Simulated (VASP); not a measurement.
# SiNi3 (Pm-3m) in VASP: further runs

The runs below take SiNi3 through single point, with PBE.

Everything below comes from runs of VASP 6.6.1. Logs are shortened: lines on timing, memory, paths and dates and some standing lists are left out, and cuts for length are marked.

## (1) The cell of the first run

Symmetry: Pm-3m, No. 221, cubic system. The conventional cell has a = 3.542 Å, b = 3.542 Å, c = 3.542 Å, α = 90.00°, β = 90.00°, γ = 90.00°. Ni (site symmetry 4/mmm) has 8 Ni at 2.50 Å and 4 Si at 2.50 Å within 3.3 Å. Si (site symmetry m-3m) has 12 Ni at 2.50 Å within 3.3 Å.

## (2) Single point, PBE, collinear spin, ferromagnetic start

File INCAR:

```
PREC     = Accurate       # precision mode
ENCUT    = 690            # plane-wave cutoff, eV
EDIFF    = 1E-6           # SCF threshold, eV
ISMEAR   = -1             # smearing method
SIGMA    = 0.05           # smearing width, eV
LREAL    = False          # projectors in reciprocal space
LASPH    = True           # aspherical terms in the spheres
NELM     = 200            # most SCF steps
ALGO     = Normal         # electronic algorithm
ISIF     = 2              # what is computed and relaxed
LWAVE    = False          # write WAVECAR
LCHARG   = True           # write CHGCAR
ISPIN    = 2              # spin polarisation
MAGMOM   = 1 1 1 0        # initial moments
LORBIT   = 11             # projections on sites
LMAXMIX  = 4              # l up to which the mixer works
GGA      = PE             # functional
LELF     = True           # ELF
LVHAR    = True         
NBANDS   = 41             # bands
GGA_COMPAT= False
```

File KPOINTS:

```
Automatic mesh
0
Gamma
  8 8 8
```

File POSCAR:

```
SiNi3
1.0
    3.5420000000      0.0000000000      0.0000000000
    0.0000000000      3.5420000000      0.0000000000
    0.0000000000      0.0000000000      3.5420000000
Ni Si
3 1
Direct
    0.5000000000      0.5000000000      0.0000000000
    0.5000000000      0.0000000000      0.5000000000
    0.0000000000      0.5000000000      0.5000000000
    0.0000000000      0.0000000000      0.0000000000
```

Potentials or basis: VASP PAW PBE potentials, release 64 (Ni_sv_GW, Si).

The run is started by

```
cat potpaw_PBE.64/Ni_sv_GW/POTCAR potpaw_PBE.64/Si/POTCAR > POTCAR
mpirun -np 1 vasp_std > vasp.out
```

OUTCAR:

```text
PREC = Accurate
   ENCUT = 690
   EDIFF = 1E-6
   ISMEAR = -1
   LREAL = False
   LASPH = True
   NELM = 200
   ISIF = 2
   ISPIN = 2
   LORBIT = 11
   GGA = PE

 ion  position               nearest neighbor table
   1  0.500  0.500  0.000-   2 2.50   3 2.50   4 2.50   2 2.50   3 2.50   2 2.50   4 2.50   2 2.50
                             3 2.50   4 2.50   3 2.50   4 2.50
   2  0.500  0.000  0.500-   1 2.50   3 2.50   4 2.50   1 2.50   4 2.50   1 2.50   3 2.50   1 2.50
                             3 2.50   4 2.50   4 2.50   3 2.50
   3  0.000  0.500  0.500-   1 2.50   2 2.50   4 2.50   1 2.50   4 2.50   2 2.50   4 2.50   4 2.50
                             1 2.50   2 2.50   1 2.50   2 2.50
   4  0.000  0.000  0.000-   1 2.50   2 2.50   3 2.50   2 2.50   3 2.50   1 2.50   3 2.50   3 2.50
                             1 2.50   2 2.50   2 2.50   1 2.50

  LATTYP: Found a simple cubic cell.
 ALAT       =     3.5420000000

  Lattice vectors:

 A1 = (   3.5420000000,   0.0000000000,   0.0000000000)
 A2 = (   0.0000000000,   3.5420000000,   0.0000000000)
 A3 = (   0.0000000000,   0.0000000000,   3.5420000000)

Analysis of symmetry for initial positions (statically):
=====================================================================
 Subroutine PRICEL returns:
 Original cell was already a primitive cell.

 Routine SETGRP: Setting up the symmetry group for a
 simple cubic supercell.

 Subroutine GETGRP returns: Found 48 space group operations
 (whereof 48 operations were pure point group operations)
 out of a pool of 48 trial point group operations.

The static configuration has the point symmetry O_h .

Analysis of symmetry for dynamics (positions and initial velocities):
=====================================================================
 Subroutine PRICEL returns:
 Original cell was already a primitive cell.

 Routine SETGRP: Setting up the symmetry group for a
 simple cubic supercell.

 Subroutine GETGRP returns: Found 48 space group operations
 (whereof 48 operations were pure point group operations)
 out of a pool of 48 trial point group operations.

The dynamic configuration has the point symmetry O_h .

Analysis of structural, dynamic, and magnetic symmetry:
=====================================================================
 Subroutine PRICEL returns:
 Original cell was already a primitive cell.

 Routine SETGRP: Setting up the symmetry group for a
 simple cubic supercell.

 Subroutine GETGRP returns: Found 48 space group operations
[... 137 lines left out ...]
   LRPA    =     F    only Hartree local field effects (RPA)
 spin polarized calculation
  energy-cutoff  :      690.00
  volume of cell :       44.44
 maximum number of plane-waves:      1856
   NGX = 15   NGY = 15   NGZ = 15

 number of electron      57.9999920 magnetization      -0.0004059

 number of electron      57.9999920 magnetization       0.0006702

 Free energy of the ion-electron system (eV)
  ---------------------------------------------------
  ext. energy  EPLUGINS =         0.00000000
  ---------------------------------------------------
  free energy    TOTEN  =       -26.50103156 eV

  energy without entropy =      -26.48209525  energy(sigma->0) =      -26.49156341

 E-fermi :   9.0992     XC(G=0): -13.3831

 val. band max:        9.0385613425   @ k =   0.1250   0.1250   0.0000
 cond. band min:       9.1088380665   @ k =   0.5000   0.3750   0.3750
 fundamental gap:      0.0702767241
 Fermi energy:         9.0992435694

 spin component 1

 k-point     1 :       0.0000    0.0000    0.0000
  band No.  band energies     occupation
      1     -94.0400      1.00000
      2     -94.0093      1.00000
      3     -94.0093      1.00000
      4     -54.5035      1.00000
      5     -54.5035      1.00000
      6     -54.5035      1.00000
[... 1045 lines left out ...]
     40      23.6388      0.00000
     41      26.5231      0.00000

 [... further k-points ...]

 spin component 2

 k-point     1 :       0.0000    0.0000    0.0000
  band No.  band energies     occupation
      1     -94.0400      1.00000
      2     -94.0093      1.00000
      3     -94.0093      1.00000
      4     -54.5035      1.00000
      5     -54.5035      1.00000
      6     -54.5035      1.00000
[... 1045 lines left out ...]
     40      23.6385      0.00000
     41      25.8173      0.00000

 [... further k-points ...]

------------------------ aborting loop because EDIFF is reached ----------------------------------------

  FORCE on cell =-STRESS in cart. coord.  units (eV):
  Direction    XX          YY          ZZ          XY          YZ          ZX
  --------------------------------------------------------------------------------------
  -------------------------------------------------------------------------------------
  Total       -1.8619202     -1.8619202     -1.8619202      0.0000000     -0.0000000      0.0000000
  in kB      -67.1314415    -67.1314415    -67.1314415      0.0000000     -0.0000000      0.0000000
  external PRESSURE =     -67.1314415 kB  Pullay stress =       0.0000000 kB

 VOLUME and BASIS-vectors are now :
 -----------------------------------------------------------------------------
  energy-cutoff  :      690.00
  volume of cell :       44.44
      direct lattice vectors                 reciprocal lattice vectors
     3.542000000  0.000000000  0.000000000     0.282326369  0.000000000  0.000000000
     0.000000000  3.542000000  0.000000000     0.000000000  0.282326369  0.000000000
     0.000000000  0.000000000  3.542000000     0.000000000  0.000000000  0.282326369

 POSITION                                       TOTAL-FORCE (eV/Angst)
 -----------------------------------------------------------------------------------
      1.77100      1.77100      0.00000         0.000000      0.000000      0.000000
      1.77100      0.00000      1.77100         0.000000      0.000000      0.000000
      0.00000      1.77100      1.77100         0.000000      0.000000      0.000000
      0.00000      0.00000      0.00000         0.000000      0.000000      0.000000
 -----------------------------------------------------------------------------------
    total drift:                                0.000000      0.000000     -0.000000

  FREE ENERGIE OF THE ION-ELECTRON SYSTEM (eV)
  ---------------------------------------------------
  free  energy   TOTEN  =       -26.5010315632 eV

  energy  without entropy=      -26.4820952515  energy(sigma->0) =      -26.49156341

 total charge

# of ion       s       p       d       f       tot
--------------------------------------------------
    1        2.223   6.313   7.858   0.004  16.399
    2        2.223   6.313   7.858   0.004  16.399
    3        2.223   6.313   7.858   0.004  16.399
    4        0.728   0.806   0.000   0.000   1.533
--------------------------------------------------
tot          7.398  19.744  23.575   0.013  50.729

 magnetization (x)

# of ion       s       p       d       f       tot
--------------------------------------------------
    1       -0.000  -0.000   0.000  -0.000   0.000
    2       -0.000  -0.000   0.000  -0.000   0.000
    3       -0.000  -0.000   0.000  -0.000   0.000
    4       -0.000  -0.000   0.000   0.000  -0.000
--------------------------------------------------
tot         -0.000  -0.000   0.001  -0.000   0.000
```

OSZICAR:

```text
N       E                     dE             d eps       ncg     rms          rms(c)
DAV:   1     0.125493783409E+04    0.12549E+04   -0.34845E+04  9014   0.581E+03
DAV:   2     0.116257720196E+03   -0.11387E+04   -0.10951E+04 10393   0.148E+03
DAV:   3    -0.284147251857E+02   -0.14467E+03   -0.13755E+03 11334   0.723E+02
DAV:   4    -0.372606974914E+02   -0.88460E+01   -0.86599E+01 11076   0.167E+02
DAV:   5    -0.378134121545E+02   -0.55271E+00   -0.55025E+00 10508   0.384E+01    0.309E+01
DAV:   6    -0.420650220661E+02   -0.42516E+01   -0.11731E+02  9080   0.620E+02    0.347E+01
DAV:   7    -0.262512205245E+02    0.15814E+02   -0.65279E+01  8344   0.387E+02    0.491E+00
DAV:   8    -0.265257393440E+02   -0.27452E+00   -0.37645E+00 11024   0.465E+01    0.215E+00
DAV:   9    -0.264987460242E+02    0.26993E-01   -0.21415E-01 10960   0.150E+01    0.780E-01
DAV:  10    -0.264998354099E+02   -0.10894E-02   -0.16329E-02 11168   0.462E+00    0.483E-01
DAV:  11    -0.265010268267E+02   -0.11914E-02   -0.10196E-03 10808   0.826E-01    0.238E-01
DAV:  12    -0.265010317488E+02   -0.49221E-05   -0.28015E-04 11000   0.715E-01    0.558E-02
DAV:  13    -0.265010324057E+02   -0.65684E-06   -0.43216E-05 11056   0.273E-01    0.108E-02
DAV:  14    -0.265010315632E+02    0.84241E-06   -0.81924E-07  4848   0.402E-02
   1 F= -.26501032E+02 E0= -.26491563E+02  d E =-.189363E-01  mag=     0.0006
```

stdout:

```text
POSCAR found type information on POSCAR NiSi
 POSCAR found :  2 types and       4 ions
 scaLAPACK will be used
 LDA part: xc-table for (Slater+PW92), standard interpolation
 POSCAR, INCAR and KPOINTS ok, starting setup
 FFT: planning ... GRIDC
 FFT: planning ... GRID_SOFT
 FFT: planning ... GRID
 WAVECAR not read
 entering main loop
```

Run time: 6.4 min. Hardware: 1 thread of Intel Xeon Platinum 8259CL at 2.50GHz (Skylake/Cascade Lake), shared host; peak memory 0.3 GiB.

Results:

| Property | Result |
| --- | --- |
| Free energy | -26.5010 eV |
| Pressure | -6.7 GPa |
| Band gap on the k mesh | zero (filled and empty bands overlap) |
| Net moment | 0.00 μB per cell |
| Valence electrons inside the program's atomic spheres | Ni 16.40; Si 1.53 |

Levels at points of the mesh, in eV from the Fermi level:
Spin up:
```
           k point  band 25  band 26  band 27  band 28  band 29  band 30  band 31  band 32  band 33  band 34
(0.00, 0.00, 0.00)    -0.91    -0.60    -0.60    -0.28     0.03     0.03     0.03     4.51     6.15     6.15
(0.50, 0.00, 0.00)    -1.27    -1.25    -1.10    -0.54     0.03     3.47     3.47     4.89     5.14     5.14
(0.50, 0.50, 0.00)    -1.39    -1.39    -1.06    -0.98    -0.92     0.62     0.62     5.39     6.13     7.51
(0.50, 0.50, 0.50)    -1.39    -1.19    -1.19    -0.43    -0.20    -0.20    -0.20     1.08     3.85     3.85
```
Spin down:
```tsv
k point	band 26	band 27	band 28	band 29	band 30	band 31	band 32	band 33
(0.00, 0.00, 0.00)	-0.60	-0.60	-0.28	0.03	0.03	0.03	4.51	6.15
(0.50, 0.00, 0.00)	-1.25	-1.10	-0.54	0.03	3.47	3.47	4.89	5.14
(0.50, 0.50, 0.00)	-1.39	-1.06	-0.98	-0.92	0.62	0.62	5.39	6.13
(0.50, 0.50, 0.50)	-1.19	-1.19	-0.43	-0.20	-0.20	-0.20	1.08	3.85
```

Caveat: the cell stands under tension; the moments typed at the start vanished in this run.

## (3) Single point, PBE, collinear spin, ferromagnetic start

This run uses another cell than the first one, of 10.66 Å³/atom.

File INCAR:

```
SYSTEM = SiNi3
  PREC = Accurate
  ENCUT = 690
  EDIFF = 1E-6
  ISMEAR = -1
  SIGMA = 0.05
  LREAL = .FALSE.
  LASPH = .TRUE.
  NELM = 200
  ALGO = Normal
  ISIF = 2
  LWAVE = .FALSE.
  LCHARG = .FALSE.
  ISPIN = 2
  MAGMOM = 1 1 1 0
  LORBIT = 11
  LMAXMIX = 4
  GGA = PE
  NBANDS = 41
  GGA_COMPAT = .FALSE.
```

File KPOINTS:

```
regular mesh
0
G
  8 8 8
  0 0 0
```

File POSCAR:

```
SiNi3
1.0
    3.4941292669      0.0000000000      0.0000000000
    0.0000000000      3.4941292669      0.0000000000
    0.0000000000      0.0000000000      3.4941292669
Ni Si
3 1
Direct
    0.5000000000      0.5000000000      0.0000000000
    0.5000000000      0.0000000000      0.5000000000
    0.0000000000      0.5000000000      0.5000000000
    0.0000000000      0.0000000000      0.0000000000
```

Potentials or basis: VASP PAW PBE potentials, release 64 (Ni_sv_GW, Si).

The run is started by

```
cat potpaw_PBE.64/Ni_sv_GW/POTCAR potpaw_PBE.64/Si/POTCAR > POTCAR
mpirun -np 1 vasp_std > vasp.out
```

It took 2.8 min on 1 thread of AMD EPYC 7R13 (Zen 3), shared host; peak memory 0.26 GiB.

The run converged. Its results:

| Quantity | Value |
| --- | --- |
| Free energy | -26.5199 eV |
| Pressure | 1.5 GPa |
| Band gap on the k mesh | zero (filled and empty bands overlap) |
| Net moment | 0.00 μB per cell |
| Valence electrons inside the program's atomic spheres | Ni 16.44; Si 1.56 |

Levels at points of the mesh, in eV from the Fermi level:
Spin up:
| k point | band 26 | band 27 | band 28 | band 29 | band 30 | band 31 | band 32 | band 33 |
| --- | --- | --- | --- | --- | --- | --- | --- | --- |
| (0.00, 0.00, 0.00) | -0.64 | -0.64 | -0.29 | 0.03 | 0.03 | 0.03 | 4.89 | 6.35 |
| (0.50, 0.00, 0.00) | -1.33 | -1.17 | -0.57 | 0.03 | 3.63 | 3.63 | 5.20 | 5.24 |
| (0.50, 0.50, 0.00) | -1.47 | -1.13 | -1.04 | -0.97 | 0.66 | 0.66 | 5.64 | 6.34 |
| (0.50, 0.50, 0.50) | -1.26 | -1.26 | -0.51 | -0.21 | -0.21 | -0.21 | 1.26 | 4.03 |
Spin down:
```csv
k point,band 26,band 27,band 28,band 29,band 30,band 31,band 32,band 33
"(0.00, 0.00, 0.00)",-0.64,-0.64,-0.29,0.03,0.03,0.03,4.89,6.35
"(0.50, 0.00, 0.00)",-1.33,-1.17,-0.57,0.04,3.63,3.63,5.20,5.24
"(0.50, 0.50, 0.00)",-1.47,-1.13,-1.04,-0.97,0.66,0.66,5.64,6.34
"(0.50, 0.50, 0.50)",-1.26,-1.26,-0.51,-0.21,-0.21,-0.21,1.26,4.03
```

Caveat: the moments typed at the start vanished in this run.

The gap in the log of VASP goes by the Fermi energy; the results here count the filled bands.